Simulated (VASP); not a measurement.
# TaC (Fm-3m) in VASP: notebook

TaC is run at these levels: LDA, revPBE, PBEsol+D4, PBE; tasks: single point.

Program: VASP 6.6.1. These are calculated values, not measurements. Logs are shortened: lines on timing, memory, paths and dates and some standing lists are left out, and cuts for length are marked.

## (1) The cell of the first run

The structure is cubic, space group Fm-3m (No. 225). Conventional cell: a = 4.505 Å, b = 4.505 Å, c = 4.505 Å, α = 90.00°, β = 90.00°, γ = 90.00°. Within 3.0 Å of Ta (site symmetry m-3m) lie 6 C at 2.25 Å. C (site symmetry m-3m) has 6 Ta at 2.25 Å within 3.0 Å.

## (2) Single point, LDA

Input file INCAR:

```
PREC = Accurate
ENCUT = 600
EDIFF = 1E-6
ISMEAR = -1
SIGMA = 0.05
LREAL = False
LASPH = True
NELM = 120
ALGO = Normal
ISIF = 2
LWAVE = False
LCHARG = True
LELF = True
LVHAR = True
NBANDS = 14
GGA_COMPAT = False
```

Input file KPOINTS:

```
regular mesh
0
Gamma
  10 10 10
```

Input file POSCAR:

```
TaC
1.0
    0.0000000000      2.2522533547      2.2522533547
    2.2522533547      0.0000000000      2.2522533547
    2.2522533547      2.2522533547      0.0000000000
Ta C
1 1
Direct
    0.0000000000      0.0000000000      0.0000000000
    0.5000000000      0.5000000000      0.5000000000
```

Potentials or basis: VASP PAW LDA potentials, release 64 (Ta_pv, C).

The run is started by

```console
cat potpaw_LDA.64/Ta_pv/POTCAR potpaw_LDA.64/C/POTCAR > POTCAR
mpirun -np 1 vasp_std > vasp.out
```

OUTCAR:

```text
PREC = Accurate
   ENCUT = 600
   EDIFF = 1E-6
   ISMEAR = -1
   LREAL = False
   LASPH = True
   NELM = 120
   ISIF = 2

 ion  position               nearest neighbor table
   1  0.000  0.000  0.000-   2 2.25   2 2.25   2 2.25   2 2.25   2 2.25   2 2.25
   2  0.500  0.500  0.500-   1 2.25   1 2.25   1 2.25   1 2.25   1 2.25   1 2.25

  LATTYP: Found a face centered cubic cell.
 ALAT       =     4.5045067094

  Lattice vectors:

 A1 = (   0.0000000000,   2.2522533547,   2.2522533547)
 A2 = (   2.2522533547,   0.0000000000,   2.2522533547)
 A3 = (   2.2522533547,   2.2522533547,   0.0000000000)

Analysis of symmetry for initial positions (statically):
=====================================================================
 Subroutine PRICEL returns:
 Original cell was already a primitive cell.

 Routine SETGRP: Setting up the symmetry group for a
 face centered cubic supercell.

 Subroutine GETGRP returns: Found 48 space group operations
 (whereof 48 operations were pure point group operations)
 out of a pool of 48 trial point group operations.

The static configuration has the point symmetry O_h .

Analysis of symmetry for dynamics (positions and initial velocities):
=====================================================================
 Subroutine PRICEL returns:
 Original cell was already a primitive cell.

 Routine SETGRP: Setting up the symmetry group for a
 face centered cubic supercell.

 Subroutine GETGRP returns: Found 48 space group operations
 (whereof 48 operations were pure point group operations)
 out of a pool of 48 trial point group operations.

The dynamic configuration has the point symmetry O_h .

 Subroutine INISYM returns: Found 48 space group operations
 (whereof 48 operations are pure point group operations),
 and found     1 'primitive' translations

----------------------------------------------------------------------------------------

                                     Primitive cell

  volume of cell :      22.8498

  direct lattice vectors                    reciprocal lattice vectors
     0.000000000  2.252253355  2.252253355    -0.221999891  0.221999891  0.221999891
     2.252253355  0.000000000  2.252253355     0.221999891 -0.221999891  0.221999891
     2.252253355  2.252253355  0.000000000     0.221999891  0.221999891 -0.221999891

  length of vectors
     3.185167240  3.185167240  3.185167240     0.384515091  0.384515091  0.384515091

  position of ions in fractional coordinates (direct lattice)
     0.000000000  0.000000000  0.000000000
     0.500000000  0.500000000  0.500000000

  ion indices of the primitive-cell ions
   primitive index   ion index
                 1           1
                 2           2

----------------------------------------------------------------------------------------

 KPOINTS: regular mesh

Automatic generation of k-mesh.
 Grid dimensions read from file:
 generate k-points for:   10   10   10

 Generating k-lattice:

  Cartesian coordinates                     Fractional coordinates (reciprocal lattice)
    -0.022199989  0.022199989  0.022199989     0.100000000  0.000000000  0.000000000
     0.022199989 -0.022199989  0.022199989     0.000000000  0.100000000  0.000000000
     0.022199989  0.022199989 -0.022199989     0.000000000  0.000000000  0.100000000

  Length of vectors
     0.038451509  0.038451509  0.038451509

  Shift w.r.t. Gamma in fractional coordinates (k-lattice)
     0.000000000  0.000000000  0.000000000

 Subroutine IBZKPT returns following result:
 ===========================================

 Found     47 irreducible k-points:

 Following reciprocal coordinates:
            Coordinates               Weight
  0.000000  0.000000  0.000000      1.000000
  0.100000  0.000000  0.000000      8.000000
  0.200000  0.000000  0.000000      8.000000
  0.300000  0.000000  0.000000      8.000000
  0.400000  0.000000  0.000000      8.000000
  0.500000  0.000000  0.000000      4.000000
[... 16 lines left out ...]
  0.300000  0.300000  0.000000      6.000000
  0.400000  0.300000  0.000000     24.000000
 [... further k-points ...]
   k-points           NKPTS =     47   k-points in BZ     NKDIM =     47   number of bands    NBANDS=     14
   number of dos      NEDOS =    301   number of ions     NIONS =      2
   total plane-waves  NPLWV =  21952
   dimension x,y,z NGX =    28 NGY =   28 NGZ =   28
   dimension x,y,z NGXF=    56 NGYF=   56 NGZF=   56
   ions per type =               1   1
   NGX,Y,Z   is equivalent  to a cutoff of  14.61, 14.61, 14.61 a.u.
   NGXF,Y,Z  is equivalent  to a cutoff of  29.23, 29.23, 29.23 a.u.
 SYSTEM =  unknown system
   PREC   = accura    normal or accurate (medium, high low for compatibility)
   ISTART =      0    job   : 0-new  1-cont  2-samecut
   ICHARG =      2    charge: 1-file 2-atom 10-const
   ISPIN  =      1    spin polarized calculation?
   LNONCOLLINEAR =      F non collinear calculations
   LSORBIT =      F    spin-orbit coupling
   LASPH  =      T    aspherical Exc in radial PAW
   ENCUT  =  600.0 eV  44.10 Ry    6.64 a.u.   6.36  6.36  6.36*2*pi/ulx,y,z
   NELM   =    120;   NELMIN=  2; NELMDL= -5     # of ELM steps
   EDIFF  = 0.1E-05   stopping-criterion for ELM
   LREAL  =      F    real-space projection
   EDIFFG = 0.1E-04   stopping-criterion for IOM
   NSW    =      0    number of steps for IOM
   IBRION =     -1    ionic relax: 0-MD 1-quasi-New 2-CG
   NFREE  =      0    steps in history (QN), initial steepest desc. (CG)
   ISIF   =      2    stress and relaxation
   ISYM   =      2    0-nonsym 1-usesym 2-fastsym
   POTIM  = 0.5000    time-step for ionic-motion
   TEBEG  =    0.0;   TEEND  =   0.0 temperature during run
   PSTRESS=    0.0 pullay stress
   NELECT =      15.0000    total number of electrons
   NUPDOWN=      -1.0000    fix difference up-down
   EMIN   =  10.00;   EMAX   =-10.00  energy-range for DOS
   EFERMI =   0.00;   METHOD = LEGACY
   ISMEAR =    -1;   SIGMA  =   0.05  broadening in eV -4-tet -1-fermi 0-gaus
   EFERMI_NEDOS =   21; number of points for ismear=-14 and -15
   IALGO  =     38    algorithm
   IMIX   =      4    mixing-type and parameters
     AMIX     =   0.40;   BMIX     =  1.00
     AMIX_MAG =   1.60;   BMIX_MAG =  1.00
  volume/ion in A,a.u.               =      11.42        77.10
  Fermi-wavevector in a.u.,A,eV,Ry     =   1.422803  2.688707 27.543192  2.024367
  Thomas-Fermi vector in A             =   2.543468
   LORBIT       =      0    0 simple, 1 ext, 2 COOP (PROOUT), +10 PAW based schemes
   GGA     = CA    functional components
   LHFCALC =     F    Hartree Fock is set to
   AEXX    =    0.0000 exact exchange contribution
   IVDW    =     0    specifies the selected vdW correction
   LEPSILON=     F    determine dielectric tensor
   LRPA    =     F    only Hartree local field effects (RPA)
 non-spin polarized calculation
  energy-cutoff  :      600.00
  volume of cell :       22.85
 maximum number of plane-waves:       779
 NGX is ok and might be reduce to    28
   NGX = 13   NGY = 13   NGZ = 13

 number of electron      15.0000002 magnetization

 Free energy of the ion-electron system (eV)
  ---------------------------------------------------
  ext. energy  EPLUGINS =         0.00000000
  ---------------------------------------------------
  free energy    TOTEN  =       -24.23052920 eV

  energy without entropy =      -24.22807083  energy(sigma->0) =      -24.22930001

 E-fermi :   7.8903     XC(G=0): -13.2078

 val. band max:        7.8448500898   @ k =   0.2000   0.0000   0.0000
 cond. band min:       8.0625109446   @ k =  -0.4000   0.3000   0.0000
 fundamental gap:      0.2176608548
 Fermi energy:         7.8903442425

 k-point     1 :       0.0000    0.0000    0.0000
  band No.  band energies     occupation
      1     -26.9873      2.00000
      2     -26.9873      2.00000
      3     -26.9873      2.00000
      4      -6.4314      2.00000
      5       6.6514      2.00000
      6       6.6514      2.00000
      7       6.6514      2.00000
      8       7.5494      1.99782
      9       7.5494      1.99782
     10       7.5494      1.99782
     11       8.5476      0.00000
     12       8.5476      0.00000
     13      14.3201      0.00000
     14      18.0492      0.00000

 k-point     2 :       0.1000    0.0000    0.0000
  band No.  band energies     occupation
      1     -27.0520      2.00000
      2     -26.9939      2.00000
      3     -26.9939      2.00000
      4      -6.1615      2.00000
      5       5.5201      2.00000
      6       5.9502      2.00000
      7       5.9502      2.00000
      8       7.1817      2.00000
      9       7.1817      2.00000
     10       8.1259      0.01781
     11      10.1502      0.00000
     12      10.1502      0.00000
     13      14.8325      0.00000
     14      18.7120      0.00000

 k-point     3 :       0.2000    0.0000    0.0000
  band No.  band energies     occupation
      1     -27.2179      2.00000
      2     -27.0113      2.00000
      3     -27.0113      2.00000
      4      -5.4023      2.00000
      5       3.7907      2.00000
      6       4.5845      2.00000
      7       4.5845      2.00000
      8       7.8449      1.42595
      9       7.8449      1.42595
     10       8.6686      0.00000
     11      12.3789      0.00000
     12      12.3789      0.00000
     13      15.8935      0.00000
     14      19.8837      0.00000
[... 324 lines left out ...]
 k-point    23 :       0.3000    0.3000    0.0000
  band No.  band energies     occupation
      1     -27.3763      2.00000
      2     -27.1356      2.00000
      3     -27.1356      2.00000
      4      -4.4115      2.00000
      5       2.0153      2.00000
      6       4.4223      2.00000
      7       5.7200      2.00000
      8       5.7200      2.00000
      9       9.6842      0.00000
     10      11.5289      0.00000
     11      11.5289      0.00000
     12      13.9740      0.00000
     13      19.0009      0.00000
     14      19.8829      0.00000

 k-point    24 :       0.4000    0.3000    0.0000
  band No.  band energies     occupation
      1     -27.4581      2.00000
      2     -27.1792      2.00000
      3     -27.1596      2.00000
      4      -4.1159      2.00000
      5       2.1292      2.00000
      6       3.7875      2.00000
      7       5.3576      2.00000
      8       6.1982      2.00000
      9      10.5371      0.00000
     10      11.7362      0.00000
     11      11.9669      0.00000
     12      14.8930      0.00000
     13      17.8080      0.00000
     14      19.7045      0.00000

 [... further k-points ...]

------------------------ aborting loop because EDIFF is reached ----------------------------------------

  FORCE on cell =-STRESS in cart. coord.  units (eV):
  Direction    XX          YY          ZZ          XY          YZ          ZX
  --------------------------------------------------------------------------------------
  -------------------------------------------------------------------------------------
  Total       -2.5687940     -2.5687940     -2.5687940      0.0000000     -0.0000000      0.0000000
  in kB     -180.1184257   -180.1184257   -180.1184257      0.0000000     -0.0000000      0.0000000
  external PRESSURE =    -180.1184257 kB  Pullay stress =       0.0000000 kB

 VOLUME and BASIS-vectors are now :
 -----------------------------------------------------------------------------
  energy-cutoff  :      600.00
  volume of cell :       22.85
      direct lattice vectors                 reciprocal lattice vectors
     0.000000000  2.252253355  2.252253355    -0.221999891  0.221999891  0.221999891
     2.252253355  0.000000000  2.252253355     0.221999891 -0.221999891  0.221999891
     2.252253355  2.252253355  0.000000000     0.221999891  0.221999891 -0.221999891

 POSITION                                       TOTAL-FORCE (eV/Angst)
 -----------------------------------------------------------------------------------
      0.00000      0.00000      0.00000         0.000000      0.000000      0.000000
      2.25225      2.25225      2.25225        -0.000000     -0.000000     -0.000000
 -----------------------------------------------------------------------------------
    total drift:                                0.000000      0.000000      0.000000

  FREE ENERGIE OF THE ION-ELECTRON SYSTEM (eV)
  ---------------------------------------------------
  free  energy   TOTEN  =       -24.2305291974 eV

  energy  without entropy=      -24.2280708326  energy(sigma->0) =      -24.22930001
```

Run time: 11 s. Hardware: 1 thread of Intel Xeon Platinum 8488C (Sapphire Rapids), shared host; peak memory 0.16 GiB.

What came out:

| Quantity | Value |
| --- | --- |
| Free energy | -24.2305 eV |
| Pressure | -18.0 GPa |
| Band gap on the k mesh | zero (an odd number of electrons rules out a gap without spin polarisation) |

Levels at points of the mesh, in eV from the Fermi level:
| k point | band 4 | band 5 | band 6 | band 7 | band 8 | band 9 | band 10 | band 11 | band 12 | band 13 |
| --- | --- | --- | --- | --- | --- | --- | --- | --- | --- | --- |
| (0.00, 0.00, 0.00) | -14.32 | -1.24 | -1.24 | -1.24 | -0.34 | -0.34 | -0.34 | 0.66 | 0.66 | 6.43 |
| (0.50, 0.00, 0.00) | -10.01 | -8.39 | -5.21 | -5.21 | 2.61 | 2.61 | 3.56 | 5.48 | 9.59 | 9.59 |
| (0.50, 0.50, 0.00) | -12.23 | -4.41 | -4.30 | -1.61 | -1.61 | 2.52 | 3.91 | 3.91 | 6.56 | 7.82 |

Caveat: the cell stands under tension; spin-orbit coupling is left out, which moves the levels of the heavy elements.

(Part 1 of 2 ends here.)
